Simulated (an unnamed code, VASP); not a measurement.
## VSi2 in VASP and in the unnamed code

```
CELL_PARAMETERS angstrom
4.53480 0.00000 0.00000
-2.26740 3.92725 0.00000
0.00000 0.00000 6.31890
ATOMIC_POSITIONS crystal
V 0.00000 0.50000 0.16667
V 0.50000 0.50000 0.83333
V 0.50000 0.00000 0.50000
Si 0.83751 0.67501 0.50000
Si 0.16249 0.83751 0.83333
Si 0.67501 0.83751 0.16667
Si 0.16249 0.32499 0.50000
Si 0.83751 0.16249 0.83333
Si 0.32499 0.16249 0.16667
```

Alike in both runs: task relaxation of cell and atoms; functional PBE; k mesh 6 × 6 × 4; occupations gaussian, width 0.1 eV; no spin polarisation.

```csv
,VASP,unnamed code
version,VASP 6.6.1,unnamed code
potentials or method,"VASP PAW PBE potentials, release 64 (V_sv, Si)","scalar-relativistic, plane waves, PAW"
plane-wave cutoff (eV),600,420
valence electrons in the cell,63,63
```

The unnamed code gave:

- gap on the k mesh at the Fermi level, each at its own relaxed structure (eV): none
- relaxed volume (Å³/atom): 12.77
- relaxed length of the cell vector where the two differ most in proportion (Å): 6.372

What did VASP give for the same quantities?

gap on the k mesh at the Fermi level, each at its own relaxed structure (eV): none; relaxed volume (Å³/atom): 12.77; relaxed length of the cell vector where the two differ most in proportion (Å): 6.374.

A gap of «none» marks a metal or a gap that the smearing closes. The unnamed code's warnings: structure snapped to symmetry.

How long it took:

- unnamed code: 37 s of wall time on 1 thread of an Arm Neoverse V2, started by `dft run input.yaml --threads 1 --pin off --max-ram 2560MiB --backend cpu --events-out ev --progress --plain --runs-dir out`.

Each time is that of a single run on a host shared with other jobs, which can slow it. The unnamed code's time covers its whole relaxation, of 4 steps. The unnamed code was a development build. These times show the scale of the cost.
